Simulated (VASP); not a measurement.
Set up this calculation in VASP 6.6.1, as the native input.

```
Task                   : single point
Functional             : PBE
Potentials or basis    : VASP PAW PBE potentials, release 64 (Mg)
Cutoff                 : 520 eV
k mesh                 : 10 × 10 × 10
Occupations            : gaussian, width 0.1 eV
Spin                   : no spin polarisation
Dipole correction      : no
Further INCAR settings : ALGO = Normal; EDIFF = 1e-06; NBANDS = 7
```

The structure of Mg lies in POSCAR:

```
Mg
1.0
    3.6231478200      0.0000000000      0.0000000000
    0.0000000000      3.6231478200      0.0000000000
    0.0000000000      0.0000000000      3.6231478200
Mg
1
Direct
    0.0000000000      0.0000000000      0.0000000000
```

The input as run:

INCAR

```
  PREC = Accurate
  ENCUT = 520
  EDIFF = 1E-6
  ISMEAR = 0
  SIGMA = 0.1
  LREAL = False
  LASPH = True
  NELM = 120
  ALGO = Normal
  ISIF = 2
  LWAVE = False
  LCHARG = False
  GGA = PE
  NBANDS = 7
  GGA_COMPAT = False
```

KPOINTS

```
regular mesh
0
Gamma
  10 10 10
```

Potentials or basis: VASP PAW PBE potentials, release 64 (Mg).

Run with:

```bash
$ cat potpaw_PBE.64/Mg/POTCAR > POTCAR
$ mpirun -np 1 vasp_std > vasp.out
```

It gave:

The pressure is -3.6 GPa and the band gap on the k mesh is zero (band 1 reaches 2.63 eV, above the bottom of band 2 at -1.16 eV).

Run time: 5.3 s on 1 thread of Intel(R) Xeon(R) 6975P-C (Granite Rapids), on a shared host, peak memory 0.16 GiB.
